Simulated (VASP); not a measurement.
Crystal: CuSn.

```
Cu Sn
1.0
     4.11990    0.00000    0.00000
    -2.05995    3.56794    0.00000
     0.00000    0.00000    4.98225
Cu Sn
2 2
Direct
  0.00000 0.00000 0.00000
  0.00000 0.00000 0.50000
  0.33333 0.66667 0.25000
  0.66667 0.33333 0.75000
```

- Program: VASP 6.6.1
- Task: relaxation of cell and atoms
- Functional: LDA
- Potentials or basis: VASP PAW LDA potentials, release 64 (Cu, Sn_d)
- Cutoff: 590 eV
- k mesh: 12 × 12 × 8
- Occupations: fermi-dirac, width 0.15 eV
- Spin: no spin polarisation

At the start: pressure -2.8 GPa; volume 18.31 Å³/atom.

Problem. Where does the relaxation end?

Solution. Over 7 steps the energy falls by 4.8 meV/atom and the volume is 17.77 Å³/atom (-2.9 %); space group P6_3/mmc (No. 194, to 0.1 Å) before and after.

Step by step:
```
step  energy change (eV)  largest force (eV/Å)  pressure (GPa)  volume (Å³)
   1              0.0000                0.0000           -2.76        73.24
   2             -0.0131                0.0000            1.69        69.95
   3             -0.0190                0.0000            0.01        71.09
   4             -0.0190                0.0000           -0.07        71.13
   5             -0.0190                0.0000           -0.07        71.13
   6             -0.0191                0.0000           -0.06        71.13
   7             -0.0191                0.0000            0.00        71.09
```

Final structure:
```cif
data_structure
_symmetry_space_group_name_H-M 'P 1'
_symmetry_Int_Tables_number 1
_cell_length_a 4.0781
_cell_length_b 4.0781
_cell_length_c 4.9361
_cell_angle_alpha 90.000
_cell_angle_beta 90.000
_cell_angle_gamma 120.000
_cell_volume 71.09
loop_
_atom_site_label
_atom_site_type_symbol
_atom_site_fract_x
_atom_site_fract_y
_atom_site_fract_z
_atom_site_occupancy
Cu1 Cu 0.00000 0.00000 0.00000 1
Cu2 Cu 0.00000 0.00000 0.50000 1
Sn1 Sn 0.33333 0.66667 0.25000 1
Sn2 Sn 0.66667 0.33333 0.75000 1
```

Timing: the LDA cell relaxation behind this (4 atoms in its input) needed 3.9 min (wall time) on 8 MPI ranks of AMD EPYC 7R13 (Zen 3). The command was `mpirun -np 8 vasp_std > vasp.out`. The host was shared with other jobs, which can slow a run.
